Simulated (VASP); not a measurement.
Write the native input for VASP 6.6.1 that does the following.

```yaml
Task: single point
Functional: PBEsol
Potentials_or_basis: VASP PAW PBE potentials, release 64 (Mg, Se)
Cutoff: 600 eV
k_mesh: 8 × 8 × 8
Occupations: gaussian, width 0.02 eV
Spin: no spin polarisation
Dipole_correction: no
Further_INCAR_settings: ALGO = Normal; EDIFF = 1e-06; NBANDS = 11
```

The structure of MgSe lies in POSCAR:

```
MgSe
1.0
    0.0000000000      2.9684320562      2.9684320562
    2.9684320562      0.0000000000      2.9684320562
    2.9684320562      2.9684320562      0.0000000000
Mg Se
1 1
Direct
    0.0000000000      0.0000000000      0.0000000000
    0.2500000000      0.2500000000      0.2500000000
```

These files were run (other wordings do the same):

INCAR

```
SYSTEM = MgSe
ALGO     = Normal         ! electronic algorithm
EDIFF    = 1E-6           ! SCF threshold, eV
ENCUT    = 600            ! plane-wave cutoff, eV
GGA      = PS             ! functional
GGA_COMPAT= .False.      
ISIF     = 2              ! what is computed and relaxed
ISMEAR   = 0              ! smearing method
LASPH    = .True.         ! aspherical terms in the spheres
LCHARG   = .True.         ! write CHGCAR
LELF     = .True.         ! ELF
LREAL    = .False.        ! projectors in reciprocal space
LVHAR    = .True.       
LWAVE    = .False.        ! write WAVECAR
NBANDS   = 11             ! bands
NELM     = 120            ! most SCF steps
PREC     = Accurate       ! precision mode
SIGMA    = 0.02           ! smearing width, eV
```

KPOINTS

```
k-points
0
Gamma
  8 8 8
  0 0 0
```

Potentials or basis: VASP PAW PBE potentials, release 64 (Mg, Se).

Command:

```console
$ cat potpaw_PBE.64/Mg/POTCAR potpaw_PBE.64/Se/POTCAR > POTCAR
$ mpirun -np 1 vasp_std > vasp.out
```

It gave:

| Item | Value |
| --- | --- |
| Pressure | 0.0 GPa |
| Band gap on the k mesh | 2.52 eV |

Caveat: the PAW data sets were made with another functional, which shifts forces and pressure a little.

It took 45 s on 1 thread of AMD EPYC 7R43 64-Core Processor (Zen 3), with other jobs on the host, peak memory 0.17 GiB.
